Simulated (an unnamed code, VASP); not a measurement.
# Ge: VASP beside the unnamed code

```xyz
8
Lattice="5.3590 0.0000 0.0000 0.0000 5.3590 0.0000 0.0000 0.0000 5.3590" Properties=species:S:1:pos:R:3 pbc="T T T"
Ge    0.0000    0.0000    0.0000
Ge    2.6795    2.6795    2.6795
Ge    1.3398    0.0000    2.6795
Ge    4.0193    0.0000    2.6795
Ge    2.6795    1.3398    0.0000
Ge    2.6795    4.0193    0.0000
Ge    0.0000    2.6795    1.3398
Ge    0.0000    2.6795    4.0193
```

Alike in both runs: task relaxation of cell and atoms; functional PBEsol; k mesh 5 × 5 × 5; occupations fermi-dirac, width 0.1 eV; no spin polarisation.

```csv
,VASP,unnamed code
version,VASP 6.6.1,unnamed code
potentials or method,"VASP PAW PBE potentials, release 64 (Ge_d)","plane waves (420 eV) with PAW, scalar-relativistic"
plane-wave cutoff (eV),600,420
valence electrons in the cell,112,112
```

```csv
,VASP,unnamed code,unnamed code less VASP
relaxed volume (Å³/atom),18.94,18.92,-0.028
relaxed length of the cell vector where the two differ most in proportion (Å),5.332,5.329,-0.0026
```

VASP's potentials were made for PBE, not for PBEsol, and the unnamed code warns of the same on its side.

How long it took:

|  | VASP | unnamed code |
| --- | --- | --- |
| wall time | not given | 4.9 s |
| run on | 1 core | 4 threads |
| processor | Intel Xeon 8259CL | Arm Neoverse V2 |
| launch command | `mpirun -np 1 vasp_std > vasp.out` | `dft run input.yaml --threads 4 --pin off --max-ram 8192MiB --backend cpu --events-out ev --progress --plain --runs-dir out` |

Each run was timed once on a shared host, so it is rough. The unnamed code's time covers its whole relaxation, of 4 steps. The unnamed code was a development build.
